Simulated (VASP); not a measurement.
# HSe (I4/mmm) in VASP: single point with PBE+D3(BJ)

Aim: the single point of HSe with PBE+D3(BJ).

All numbers are computed with VASP 6.6.1; they aren't measurements. Logs are shortened: lines on timing, memory, paths and dates and some standing lists are left out, and cuts for length are marked.

### Step 1. The cell of the first run

The structure is tetragonal, space group I4/mmm (No. 139). The conventional cell has a = 4.049 Å, b = 4.049 Å, c = 3.391 Å, α = 90.00°, β = 90.00°, γ = 90.00°. Within 2.3 Å of H (site symmetry 4/mmm) lie 2 Se at 1.70 Å. Se (site symmetry 4/mmm) has 2 H at 1.70 Å within 2.3 Å.

### Step 2. Single point, PBE+D3(BJ)

INCAR

```
SYSTEM = HSe
ALGO = Normal
EDIFF = 1E-6
ENCUT = 520
GGA = PE
ISIF = 2
ISMEAR = 0
IVDW = 12
LASPH = .TRUE.
LCHARG = .FALSE.
LREAL = .FALSE.
LWAVE = .FALSE.
NBANDS = 10
NELM = 100
PREC = Accurate
SIGMA = 0.1
```

KPOINTS

```
k-points
0
G
  16 16 16
  0 0 0
```

POSCAR

```
HSe
1.0
    0.0000000000      2.8634528729      2.8632657920
    1.6956922349      0.0000000000      2.8632657920
    1.6956922349      2.8634528729      0.0000000000
H Se
1 1
Direct
    0.0000000000      0.0000000000      0.0000000000
    0.5000000000      0.5000000000      0.5000000000
```

Potentials or basis: VASP PAW PBE potentials, release 64 (H, Se).

On the command line:

```
> cat potpaw_PBE.64/H/POTCAR potpaw_PBE.64/Se/POTCAR > POTCAR
> mpirun -np 1 vasp_std > vasp.out
```

OUTCAR:

```text
SYSTEM = HSe
   EDIFF = 1E-6
   ENCUT = 520
   GGA = PE
   ISIF = 2
   ISMEAR = 0
   IVDW = 12
   LASPH = .TRUE.
   LREAL = .FALSE.
   NELM = 100
   PREC = Accurate
 IVDW          = 12

 ion  position               nearest neighbor table
   1  0.000  0.000  0.000-   2 1.70   2 1.70
   2  0.500  0.500  0.500-   1 1.70   1 1.70

  LATTYP: Found a face centered orthorhombic cell.
 ALAT       =     3.3913844698
 B/A-ratio  =     1.6885527533
 C/A-ratio  =     1.6886630805

  Lattice vectors:

 A1 = (   0.0000000000,   2.8634528729,  -2.8632657920)
 A2 = (   1.6956922349,   2.8634528729,   0.0000000000)
 A3 = (   1.6956922349,   0.0000000000,  -2.8632657920)

Analysis of symmetry for initial positions (statically):
=====================================================================
 Subroutine PRICEL returns:
 Original cell was already a primitive cell.

 Routine SETGRP: Setting up the symmetry group for a
 face centered orthorhombic supercell.

 Subroutine GETGRP returns: Found  8 space group operations
 (whereof  8 operations were pure point group operations)
 out of a pool of  8 trial point group operations.

The static configuration has the point symmetry D_2h.

Analysis of symmetry for dynamics (positions and initial velocities):
=====================================================================
 Subroutine PRICEL returns:
 Original cell was already a primitive cell.

 Routine SETGRP: Setting up the symmetry group for a
 face centered orthorhombic supercell.

 Subroutine GETGRP returns: Found  8 space group operations
 (whereof  8 operations were pure point group operations)
 out of a pool of  8 trial point group operations.

The dynamic configuration has the point symmetry D_2h.

 Subroutine INISYM returns: Found  8 space group operations
 (whereof  8 operations are pure point group operations),
 and found     1 'primitive' translations

----------------------------------------------------------------------------------------

                                     Primitive cell

  volume of cell :      27.8054

  direct lattice vectors                    reciprocal lattice vectors
     0.000000000  2.863452873  2.863265792    -0.294864828  0.174614363  0.174625772
     1.695692235  0.000000000  2.863265792     0.294864828 -0.174614363  0.174625772
     1.695692235  2.863452873  0.000000000     0.294864828  0.174614363 -0.174625772

  length of vectors
     4.049401604  3.327711398  3.327872370     0.384616177  0.384616177  0.384616177

  position of ions in fractional coordinates (direct lattice)
     0.000000000  0.000000000  0.000000000
     0.500000000  0.500000000  0.500000000

  ion indices of the primitive-cell ions
   primitive index   ion index
                 1           1
                 2           2

----------------------------------------------------------------------------------------

 KPOINTS: k-points

Automatic generation of k-mesh.
 Grid dimensions read from file:
 generate k-points for:   16   16   16

 Generating k-lattice:

  Cartesian coordinates                     Fractional coordinates (reciprocal lattice)
    -0.018429052  0.010913398  0.010914111     0.062500000  0.000000000 -0.000000000
     0.018429052 -0.010913398  0.010914111     0.000000000  0.062500000  0.000000000
     0.018429052  0.010913398 -0.010914111    -0.000000000  0.000000000  0.062500000

  Length of vectors
     0.024038511  0.024038511  0.024038511

  Shift w.r.t. Gamma in fractional coordinates (k-lattice)
     0.000000000  0.000000000  0.000000000

 Subroutine IBZKPT returns following result:
 ===========================================

 Found    621 irreducible k-points:

 Following reciprocal coordinates:
            Coordinates               Weight
  0.000000  0.000000  0.000000      1.000000
  0.062500  0.000000  0.000000      8.000000
  0.125000  0.000000  0.000000      8.000000
  0.187500  0.000000  0.000000      8.000000
  0.250000  0.000000  0.000000      8.000000
  0.312500  0.000000  0.000000      8.000000
[... 16 lines left out ...]
 -0.125000  0.062500 -0.000000      8.000000
 -0.062500  0.062500  0.000000      4.000000
 [... further k-points ...]
   k-points           NKPTS =    621   k-points in BZ     NKDIM =    621   number of bands    NBANDS=     10
   number of dos      NEDOS =    301   number of ions     NIONS =      2
   total plane-waves  NPLWV =  23520
   dimension x,y,z NGX =    30 NGY =   28 NGZ =   28
   dimension x,y,z NGXF=    60 NGYF=   56 NGZF=   56
   ions per type =               1   1
   NGX,Y,Z   is equivalent  to a cutoff of  12.32, 13.99, 13.99 a.u.
   NGXF,Y,Z  is equivalent  to a cutoff of  24.63, 27.98, 27.98 a.u.
 SYSTEM =  HSe
   PREC   = accura    normal or accurate (medium, high low for compatibility)
   ISTART =      0    job   : 0-new  1-cont  2-samecut
   ICHARG =      2    charge: 1-file 2-atom 10-const
   ISPIN  =      1    spin polarized calculation?
   LNONCOLLINEAR =      F non collinear calculations
   LSORBIT =      F    spin-orbit coupling
   LASPH  =      T    aspherical Exc in radial PAW
   ENCUT  =  520.0 eV  38.22 Ry    6.18 a.u.   7.53  6.19  6.19*2*pi/ulx,y,z
   NELM   =    100;   NELMIN=  2; NELMDL= -5     # of ELM steps
   EDIFF  = 0.1E-05   stopping-criterion for ELM
   LREAL  =      F    real-space projection
   EDIFFG = 0.1E-04   stopping-criterion for IOM
   NSW    =      0    number of steps for IOM
   IBRION =     -1    ionic relax: 0-MD 1-quasi-New 2-CG
   NFREE  =      0    steps in history (QN), initial steepest desc. (CG)
   ISIF   =      2    stress and relaxation
   ISYM   =      2    0-nonsym 1-usesym 2-fastsym
   POTIM  = 0.5000    time-step for ionic-motion
   TEBEG  =    0.0;   TEEND  =   0.0 temperature during run
   PSTRESS=    0.0 pullay stress
   NELECT =       7.0000    total number of electrons
   NUPDOWN=      -1.0000    fix difference up-down
   EMIN   =  10.00;   EMAX   =-10.00  energy-range for DOS
   EFERMI =   0.00;   METHOD = LEGACY
   ISMEAR =     0;   SIGMA  =   0.10  broadening in eV -4-tet -1-fermi 0-gaus
   EFERMI_NEDOS =   21; number of points for ismear=-14 and -15
   IALGO  =     38    algorithm
   IMIX   =      4    mixing-type and parameters
     AMIX     =   0.40;   BMIX     =  1.00
     AMIX_MAG =   1.60;   BMIX_MAG =  1.00
  volume/ion in A,a.u.               =      13.90        93.82
  Fermi-wavevector in a.u.,A,eV,Ry     =   1.033708  1.953425 14.538539  1.068553
  Thomas-Fermi vector in A             =   2.167968
   LORBIT       =      0    0 simple, 1 ext, 2 COOP (PROOUT), +10 PAW based schemes
   GGA     = PE    functional components
   LHFCALC =     F    Hartree Fock is set to
   AEXX    =    0.0000 exact exchange contribution
   IVDW    =    12    specifies the selected vdW correction
   LEPSILON=     F    determine dielectric tensor
   LRPA    =     F    only Hartree local field effects (RPA)
 non-spin polarized calculation
 Gauss-broadening in eV      SIGMA  =   0.10
  energy-cutoff  :      520.00
  volume of cell :       27.81
 maximum number of plane-waves:       766
   NGX = 15   NGY = 13   NGZ = 13

 number of electron       7.0000000 magnetization

 Free energy of the ion-electron system (eV)
  ---------------------------------------------------
  ext. energy  EPLUGINS =         0.00000000
  ---------------------------------------------------
  free energy    TOTEN  =        -5.61005713 eV

  energy without entropy =       -5.60593463  energy(sigma->0) =       -5.60799588

 E-fermi :   2.7808     XC(G=0):  -9.6328

 val. band max:        2.7747493807   @ k =   0.3750   0.0625   0.3125
 cond. band min:       2.7971246887   @ k =   0.2500   0.1250   0.1250
 fundamental gap:      0.0223753080
 Fermi energy:         2.7808134956

 k-point     1 :       0.0000    0.0000    0.0000
  band No.  band energies     occupation
      1     -12.1395      2.00000
      2       3.6905      0.00000
      3       4.2746      0.00000
      4       4.2755      0.00000
      5       4.8286      0.00000
      6      10.6173      0.00000
      7      12.6394      0.00000
      8      15.4565      0.00000
      9      15.4573      0.00000
     10      17.0203      0.00000

 k-point     2 :       0.0625    0.0000    0.0000
  band No.  band energies     occupation
      1     -12.0720      2.00000
      2       2.6534      1.92839
      3       4.1377      0.00000
      4       4.1805      0.00000
      5       5.8659      0.00000
      6      10.8296      0.00000
      7      12.7124      0.00000
      8      14.7809      0.00000
      9      14.8910      0.00000
     10      17.7067      0.00000

 k-point     3 :       0.1250    0.0000    0.0000
  band No.  band energies     occupation
      1     -11.8709      2.00000
      2       1.2127      2.00000
      3       3.7988      0.00000
      4       3.9296      0.00000
      5       7.3077      0.00000
      6      11.2322      0.00000
      7      12.5605      0.00000
      8      13.9845      0.00000
      9      14.6540      0.00000
     10      17.5210      0.00000

 k-point     4 :       0.1875    0.0000    0.0000
  band No.  band energies     occupation
      1     -11.5416      2.00000
      2      -0.2292      2.00000
      3       3.3819      0.00000
      4       3.5949      0.00000
      5       8.7454      0.00000
      6      11.1593      0.00000
      7      11.9124      0.00000
      8      14.0779      0.00000
      9      15.3829      0.00000
     10      17.0867      0.00000
[... 222 lines left out ...]
 k-point    22 :      -0.1875    0.0625   -0.0000
  band No.  band energies     occupation
      1     -11.2170      2.00000
      2      -1.4273      2.00000
      3       3.0635      0.00006
      4       3.6040      0.00000
      5       9.9437      0.00000
      6      11.2500      0.00000
      7      11.4716      0.00000
      8      13.7852      0.00000
      9      15.9591      0.00000
     10      16.3118      0.00000

 k-point    23 :      -0.1250    0.0625   -0.0000
  band No.  band energies     occupation
      1     -11.6268      2.00000
      2      -0.0911      2.00000
      3       3.4552      0.00000
      4       3.9664      0.00000
      5       8.8162      0.00000
      6      11.3494      0.00000
      7      12.2315      0.00000
      8      13.1012      0.00000
      9      15.0121      0.00000
     10      16.5058      0.00000

 k-point    24 :      -0.0625    0.0625    0.0000
  band No.  band energies     occupation
      1     -11.9146      2.00000
      2       1.2835      2.00000
      3       3.8480      0.00000
      4       4.1819      0.00000
      5       7.3551      0.00000
      6      11.1050      0.00000
      7      12.6819      0.00000
      8      13.6834      0.00000
      9      14.4886      0.00000
     10      17.2526      0.00000

 [... further k-points ...]

------------------------ aborting loop because EDIFF is reached ----------------------------------------

 Edisp (eV)   -0.42883

 E8    (eV) :    -0.1624

  FORCE on cell =-STRESS in cart. coord.  units (eV):
  Direction    XX          YY          ZZ          XY          YZ          ZX
  --------------------------------------------------------------------------------------
  -------------------------------------------------------------------------------------
  Total       0.03556    -0.00174    -0.00093     0.00000     0.00000     0.00000
  in kB       2.04880    -0.10019    -0.05382     0.00000     0.00000     0.00000
  external pressure =        0.63 kB  Pullay stress =        0.00 kB

 VOLUME and BASIS-vectors are now :
 -----------------------------------------------------------------------------
  energy-cutoff  :      520.00
  volume of cell :       27.81
      direct lattice vectors                 reciprocal lattice vectors
     0.000000000  2.863452873  2.863265792    -0.294864828  0.174614363  0.174625772
     1.695692235  0.000000000  2.863265792     0.294864828 -0.174614363  0.174625772
     1.695692235  2.863452873  0.000000000     0.294864828  0.174614363 -0.174625772

 POSITION                                       TOTAL-FORCE (eV/Angst)
 -----------------------------------------------------------------------------------
      0.00000      0.00000      0.00000         0.000000      0.000000      0.000000
      1.69569      2.86345      2.86327        -0.000000      0.000000     -0.000000
 -----------------------------------------------------------------------------------
    total drift:                                0.000000     -0.000000      0.000000

  FREE ENERGIE OF THE ION-ELECTRON SYSTEM (eV)
  ---------------------------------------------------
  free  energy   TOTEN  =        -6.0388846340 eV

  energy  without entropy=       -6.0347621337  energy(sigma->0) =       -6.03682338
```

It took 2.7 min on 1 thread of AMD EPYC 7R43 (Zen 3), shared host; peak memory 0.29 GiB.

What came out:

```yaml
Free_energy: -6.0389 eV
Pressure: 0.1 GPa
Dispersion_energy_per_atom: -0.214 eV
```

Caveat: pairwise dispersion overbinds metals, which lowers pressure and volume.
